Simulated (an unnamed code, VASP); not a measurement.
## Two plane-wave programs on Ni2SbTe

```xyz
4
Lattice="3.9656 0.0000 0.0000 -1.9828 3.4343 0.0000 0.0000 0.0000 5.2035" Properties=species:S:1:pos:R:3 pbc="T T T"
Te    0.0000    2.2896    0.0000
Sb    1.9828    1.1448    2.6017
Ni    0.0000    0.0000    1.3174
Ni    0.0000    0.0000    3.8861
```

Alike in both runs: task single point; functional PBE; k mesh 7 × 7 × 5; occupations fermi-dirac, width 0.05 eV; collinear spin; fixed moment 1 μB.

|  | VASP | unnamed code |
| --- | --- | --- |
| version | VASP 6.6.1 | unnamed code |
| potentials or method | VASP PAW PBE potentials, release 64 (Te, Sb, Ni) | unnamed-code PAW |
| plane-wave cutoff (eV) | 520 | 420 |
| valence electrons in the cell | 31 | 67 |

|  | VASP | unnamed code | unnamed code less VASP |
| --- | --- | --- | --- |
| pressure (GPa) | 3.5 | 3.6 | +0.10 |
| traceless stress, the component that is largest in VASP (GPa) | -0.79 | -0.88 | -0.087 |
| rms of the force components (eV/Å) | 0.021 | 0.021 | 0.0000 |
| net moment per atom (μB) | 0.25 | 0.25 | 0.000 |
| size of the moment on the site where the two differ most (μB) | 0.11 | 0.09 | -0.016 |

Site moments also hang on the region over which each program counts them. Atom by atom the forces differ by 0.000 eV/Å (rms over components). VASP's potentials hold 31 valence electrons a cell and the unnamed code's 67, so a difference there can come from the potentials and not from the codes.

Spin-orbit coupling is off throughout.

Run times:

- unnamed code: 12 s of wall time on 2 threads of an Arm Neoverse V2, started by `dft run input.yaml --threads 2 --pin off --max-ram 5632MiB --backend cpu --events-out ev --progress --plain --runs-dir out`.

Each run was timed once on a host shared with other jobs, which can slow it. A run may also have computed things that aren't shown. The unnamed code was a development build. These times show the scale of the cost.
